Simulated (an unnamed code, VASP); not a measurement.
# One calculation of LiAu6, two programs

File INCAR:

```
  ALGO = Fast
  EDIFF = 1E-6
  EDIFFG = -0.01
  ENCUT = 600
  GGA = PE
  IBRION = 2
  ISIF = 3
  ISMEAR = 0
  LASPH = T
  LCHARG = F
  LREAL = F
  LWAVE = F
  NELM = 100
  NSW = 100
  PREC = Accurate
  SIGMA = 0.1
```

KPOINTS

```
k-points
0
Gamma
  8 8 8
```

POSCAR

```
LiAu6
1.0
    0.0000000000      4.0198631000      4.0198631000
    4.0198631000      0.0000000000      4.0198631000
    4.0198631000      4.0198631000      0.0000000000
Li Au
1 6
Direct
    0.0000000000      0.0000000000      0.0000000000
    0.5000000000      0.5000000000      0.0000000000
    0.5000000000      0.0000000000      0.5000000000
    0.0000000000      0.0000000000      0.5000000000
    0.0000000000      0.5000000000      0.0000000000
    0.0000000000      0.5000000000      0.5000000000
    0.5000000000      0.0000000000      0.0000000000
```

Input for the unnamed code:

```yaml
crystal:
  lattice:
    - [0.0, 4.0198631, 4.0198631]
    - [4.0198631, 0.0, 4.0198631]
    - [4.0198631, 4.0198631, 0.0]
  atoms:
    - { symbol: Li, position: [0.0, 0.0, 0.0] }
    - { symbol: Au, position: [0.5, 0.5, 0.0] }
    - { symbol: Au, position: [0.5, 0.0, 0.5] }
    - { symbol: Au, position: [0.0, 0.0, 0.5] }
    - { symbol: Au, position: [0.0, 0.5, 0.0] }
    - { symbol: Au, position: [0.0, 0.5, 0.5] }
    - { symbol: Au, position: [0.5, 0.0, 0.0] }
basis:
  ecutwfc: 420
kpoints:
  mp_grid: { grid: [8, 8, 8] }
hamiltonian:
  xc: pbe
scf:
  occupations: { method: gaussian, width: 0.1 }
output:
  forces: true
  stress: true
  eigenvalues: true
  write_density: true
  write_potential: true
  elf: true
  volumetric_format: npy
relax:
  adjacent_minimum: "off"
  f_tol: 0.01
  max_steps: 80
  cell: { stress_tol: 0.05 }
```

Change from the starting cell: relaxed end of: species swapped into the Zn6Mo type (Fm-3m, No. 225).

Alike in both runs: task relaxation of cell and atoms; functional PBE; k mesh 8 × 8 × 8; occupations gaussian, width 0.1 eV; no spin polarisation.

|  | VASP | unnamed code |
| --- | --- | --- |
| version | VASP 6.6.1 | unnamed code |
| potentials or method | VASP PAW PBE potentials, release 64 (Li_sv, Au) | scalar-relativistic, plane waves, PAW |
| plane-wave cutoff (eV) | 600 | 420 |
| valence electrons in the cell | 69 | 117 |

VASP gave:

- gap on the k mesh at the Fermi level, each at its own relaxed structure (eV): none
- relaxed volume (Å³/atom): 18.53
- relaxed length of the cell vector where the two differ most in proportion (Å): 5.682

**Question.** Estimate the unnamed code's values.

**Answer.** gap on the k mesh at the Fermi level, each at its own relaxed structure (eV): none; relaxed volume (Å³/atom): 18.56; relaxed length of the cell vector where the two differ most in proportion (Å): 5.685.

A gap of «none» marks a metal or a gap that the smearing closes. VASP's potentials hold 69 valence electrons a cell and the unnamed code's 117, so a difference there can come from the potentials and not from the codes.

Spin-orbit coupling is off throughout. Noted on VASP's run: the cutoff is under 1.25 times that of the potentials, so the pressure is a little rough.

Run times:

|  | unnamed code | VASP |
| --- | --- | --- |
| wall time | 15 s | not given |
| run on | 4 threads | 1 core |
| processor | Arm Neoverse N1 | Intel Xeon Platinum 8559C (Emerald Rapids) |
| launch command | `dft run input.yaml --threads 4 --pin off --max-ram 8192MiB --backend cpu --events-out ev --progress --plain --runs-dir out` | `mpirun -np 1 vasp_std > vasp.out` |

Each time is that of a single run on a shared host, so it is rough. The unnamed code's time covers its whole relaxation, of 2 steps. The unnamed code was a development build.
